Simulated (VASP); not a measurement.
# La3Hf (Pm-3m) in VASP: a series of runs, part 2 of 2

VASP 6.6.1. Earlier steps stand in the parts before.

## (5) Relaxation of cell and atoms, PBE

This run uses another cell than the first one, of 32.20 Å³/atom.

File INCAR:

```
ALGO = Normal
EDIFF = 1E-7
EDIFFG = -0.01
ENCUT = 500
GGA = PE
GGA_COMPAT = False
IBRION = 2
ISIF = 3
ISMEAR = 1
LASPH = True
LCHARG = False
LMAXMIX = 6
LREAL = False
LWAVE = False
NELM = 200
NELMIN = 4
NSW = 80
PREC = Accurate
SIGMA = 0.1
```

File KPOINTS:

```
k-points
0
Gamma
  5 5 5
```

File POSCAR:

```
La3Hf
1.0
    5.0500000000      0.0000000000      0.0000000000
    0.0000000000      5.0500000000      0.0000000000
    0.0000000000      0.0000000000      5.0500000000
Hf La
1 3
Direct
    0.0000000000      0.0000000000      0.0000000000
    0.0000000000      0.5000000000      0.5000000000
    0.5000000000      0.0000000000      0.5000000000
    0.5000000000      0.5000000000      0.0000000000
```

Potentials or basis: VASP PAW PBE potentials, release 64 (Hf_pv, La).

Command:

```console
> cat potpaw_PBE.64/Hf_pv/POTCAR potpaw_PBE.64/La/POTCAR > POTCAR
> mpirun -np 1 vasp_std > vasp.out
```

OUTCAR:

```text
EDIFF = 1E-7
   EDIFFG = -0.01
   ENCUT = 500
   GGA = PE
   IBRION = 2
   ISIF = 3
   ISMEAR = 1
   LASPH = True
   LREAL = False
   NELM = 200
   NELMIN = 4
   NSW = 80
   PREC = Accurate

 ion  position               nearest neighbor table
   1  0.000  0.000  0.000-   2 3.57   3 3.57   4 3.57   2 3.57   3 3.57   2 3.57   4 3.57   2 3.57
                             3 3.57   4 3.57   3 3.57   4 3.57
   2  0.000  0.500  0.500-   1 3.57   3 3.57   4 3.57   1 3.57   4 3.57   1 3.57   3 3.57   1 3.57
                             3 3.57   4 3.57   4 3.57   3 3.57
   3  0.500  0.000  0.500-   1 3.57   2 3.57   4 3.57   1 3.57   4 3.57   2 3.57   4 3.57   4 3.57
                             1 3.57   2 3.57   1 3.57   2 3.57
   4  0.500  0.500  0.000-   1 3.57   2 3.57   3 3.57   2 3.57   3 3.57   1 3.57   3 3.57   3 3.57
                             1 3.57   2 3.57   2 3.57   1 3.57

  LATTYP: Found a simple cubic cell.
 ALAT       =     5.0500000000

  Lattice vectors:

 A1 = (   5.0500000000,   0.0000000000,   0.0000000000)
 A2 = (   0.0000000000,   5.0500000000,   0.0000000000)
 A3 = (   0.0000000000,   0.0000000000,   5.0500000000)

Analysis of symmetry for initial positions (statically):
=====================================================================
 Subroutine PRICEL returns:
 Original cell was already a primitive cell.

 Routine SETGRP: Setting up the symmetry group for a
 simple cubic supercell.

 Subroutine GETGRP returns: Found 48 space group operations
 (whereof 48 operations were pure point group operations)
 out of a pool of 48 trial point group operations.

The static configuration has the point symmetry O_h .

Analysis of symmetry for dynamics (positions and initial velocities):
=====================================================================
 Subroutine PRICEL returns:
 Original cell was already a primitive cell.

 Routine SETGRP: Setting up the symmetry group for a
 simple cubic supercell.

 Subroutine GETGRP returns: Found 48 space group operations
[... 169 lines left out ...]
 -----------------------------------------------------------------------------------
    total drift:                                0.000000     -0.000000     -0.000000

  FREE ENERGIE OF THE ION-ELECTRON SYSTEM (eV)
  ---------------------------------------------------
  free  energy   TOTEN  =       -23.7996529606 eV

  energy  without entropy=      -23.7996036438  energy(sigma->0) =      -23.79963652

--------------------------------------- Ionic step        2  -------------------------------------------

 number of electron      42.9999997 magnetization

 Free energy of the ion-electron system (eV)
  ---------------------------------------------------
  ext. energy  EPLUGINS =         0.00000000
  ---------------------------------------------------
  free energy    TOTEN  =       -23.79984037 eV

  energy without entropy =      -23.79952401  energy(sigma->0) =      -23.79973492

 E-fermi :   7.7205     XC(G=0): -10.0632

 val. band max:        7.6000174752   @ k =   0.4000   0.2000   0.2000
 cond. band min:       7.7260978962   @ k =   0.4000   0.4000   0.0000
 fundamental gap:      0.1260804210
 Fermi energy:         7.7204965470

 k-point     1 :       0.0000    0.0000    0.0000
  band No.  band energies     occupation
      1     -24.8939      2.00000
      2     -24.5503      2.00000
      3     -24.5503      2.00000
      4     -23.4982      2.00000
      5     -23.4982      2.00000
      6     -23.4982      2.00000
[... 269 lines left out ...]
     24       8.9133     -0.00000
     25       8.9240     -0.00000

------------------------ aborting loop because EDIFF is reached ----------------------------------------

  FORCE on cell =-STRESS in cart. coord.  units (eV):
  Direction    XX          YY          ZZ          XY          YZ          ZX
  --------------------------------------------------------------------------------------
  -------------------------------------------------------------------------------------
  Total        0.0205066      0.0205066      0.0205066      0.0000000     -0.0000000     -0.0000000
  in kB        0.2561420      0.2561420      0.2561420      0.0000000     -0.0000000     -0.0000000
  external PRESSURE =       0.2561420 kB  Pullay stress =       0.0000000 kB

 VOLUME and BASIS-vectors are now :
 -----------------------------------------------------------------------------
  energy-cutoff  :      500.00
  volume of cell :      128.27
      direct lattice vectors                 reciprocal lattice vectors
     5.043215047  0.000000000  0.000000000     0.198286210 -0.000000000  0.000000000
     0.000000000  5.043215047  0.000000000     0.000000000  0.198286210  0.000000000
    -0.000000000  0.000000000  5.043215047    -0.000000000 -0.000000000  0.198286210

 POSITION                                       TOTAL-FORCE (eV/Angst)
 -----------------------------------------------------------------------------------
      0.00000      0.00000      0.00000         0.000000      0.000000      0.000000
     -0.00000      2.52161      2.52161        -0.000000      0.000000      0.000000
      2.52161      0.00000      2.52161        -0.000000      0.000000      0.000000
      2.52161      2.52161      0.00000         0.000000      0.000000      0.000000
 -----------------------------------------------------------------------------------
    total drift:                                0.000000     -0.000000     -0.000000

  FREE ENERGIE OF THE ION-ELECTRON SYSTEM (eV)
  ---------------------------------------------------
  free  energy   TOTEN  =       -23.7998403730 eV

  energy  without entropy=      -23.7995240113  energy(sigma->0) =      -23.79973492

 reached required accuracy - stopping structural energy minimisation
```

It took 90 s on 1 thread of Intel Xeon 8481C, shared host; peak memory 0.26 GiB.

Results:

```yaml
Free_energy: -23.7998 eV
Relaxed_volume: 32.07 Å³/atom
Relaxed_cell: a = 5.043 Å, b = 5.043 Å, c = 5.043 Å, α = 90.00°, β = 90.00°, γ = 90.00°
Space_group_after_relaxing_to_0.1_Å: Pm-3m (No. 221)
Energy_gained_by_relaxing: 0.0 meV/atom
Ionic_steps: 2
Pressure_after_relaxing: 0.0 GPa
Band_gap_on_the_k_mesh: zero (an odd number of electrons rules out a gap without spin polarisation)
```

The path:
| step | energy change (eV) | largest force (eV/Å) | pressure (GPa) | volume (Å³) |
| --- | --- | --- | --- | --- |
| 1 | 0.0000 | 0.0000 | -0.14 | 128.79 |
| 2 | -0.0002 | 0.0000 | 0.03 | 128.27 |

Final structure:
```cif
data_structure
_symmetry_space_group_name_H-M 'P 1'
_symmetry_Int_Tables_number 1
_cell_length_a 5.0432
_cell_length_b 5.0432
_cell_length_c 5.0432
_cell_angle_alpha 90.000
_cell_angle_beta 90.000
_cell_angle_gamma 90.000
_cell_volume 128.27
loop_
_atom_site_label
_atom_site_type_symbol
_atom_site_fract_x
_atom_site_fract_y
_atom_site_fract_z
_atom_site_occupancy
Hf1 Hf 0.00000 0.00000 0.00000 1
La1 La 0.00000 0.50000 0.50000 1
La2 La 0.50000 0.00000 0.50000 1
La3 La 0.50000 0.50000 0.00000 1
```

Levels at points of the mesh, in eV from the Fermi level:
| k point | band 20 | band 21 | band 22 | band 23 | band 24 | band 25 |
| --- | --- | --- | --- | --- | --- | --- |
| (0.00, 0.00, 0.00) | -1.63 | -1.63 | -1.63 | 1.39 | 1.39 | 1.39 |

Caveat: spin-orbit coupling is left out, which moves the levels of the heavy elements.

## (6) The runs side by side

| task | cell | gap on the mesh (eV) | pressure (GPa) | relaxed volume (Å³/atom) |
| --- | --- | --- | --- | --- |
| single point | a = 5.906 Å, 4 atoms, atomic positions A | none | 0.1 | - |
| relaxation of cell and atoms | relaxed from a = 5.510 Å, 4 atoms, atomic positions A | none | 0.0 | 51.56 |
| single point | a = 5.045 Å, 4 atoms, atomic positions B | none | 0.0 | - |
| relaxation of cell and atoms | relaxed from a = 5.050 Å, 4 atoms, atomic positions B | none | 0.0 | 32.07 |

Alike in all rows: level PBE; potentials or basis VASP PAW PBE potentials, release 64 (Hf_pv, La); no spin polarisation; k mesh 5 × 5 × 5; cutoff (eV) 500; smearing methfessel-paxton 0.1 eV.

Caveats: spin-orbit coupling is left out, which moves the levels of the heavy elements; the volume moved by over 15 % at a fixed basis, so the end points are rough (at least some runs).

Absolute energies hang on the potentials; compare differences alone.

The gap in the log of VASP goes by the Fermi energy; the results here count the filled bands.